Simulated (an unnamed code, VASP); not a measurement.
**PbO: VASP beside the unnamed code**

```
CELL_PARAMETERS angstrom
3.97440 0.00000 0.00000
0.00000 3.97440 0.00000
0.00000 0.00000 5.02200
ATOMIC_POSITIONS crystal
Pb 0.00000 0.50000 0.23510
Pb 0.50000 0.00000 0.76490
O 0.00000 0.00000 0.00000
O 0.50000 0.50000 0.00000
```

Alike in both runs: task single point; functional LDA; k mesh 4 × 4 × 4; occupations gaussian, width 0.1 eV; no spin polarisation.

```csv
,VASP,unnamed code
version,VASP 6.6.1,unnamed code
potentials or method,"VASP PAW LDA potentials, release 64 (Pb_d, O_h)","scalar-relativistic, plane waves, PAW"
plane-wave cutoff (eV),1340,420
valence electrons in the cell,40,40
```

VASP gave:

| Property | Result |
| --- | --- |
| gap on the k mesh at the Fermi level (eV) | 1.20 |
| least direct gap on the mesh (eV) | 2.26 |
| pressure (GPa) | -1.7 |
| traceless stress, the component that is largest in VASP (GPa) | 0.34 |
| rms of the force components (eV/Å) | 0.044 |

**Question.** Estimate the unnamed code's values.

**Answer.** gap on the k mesh at the Fermi level (eV): 1.22; least direct gap on the mesh (eV): 2.25; pressure (GPa): -1.8; traceless stress, the component that is largest in VASP (GPa): 0.33; rms of the force components (eV/Å): 0.070.

LDA's correlation is that of Perdew and Zunger in VASP and of Perdew and Wang (1992) in the unnamed code. Atom by atom the forces differ by 0.026 eV/Å (rms over components).

Neither program's run includes spin-orbit coupling.
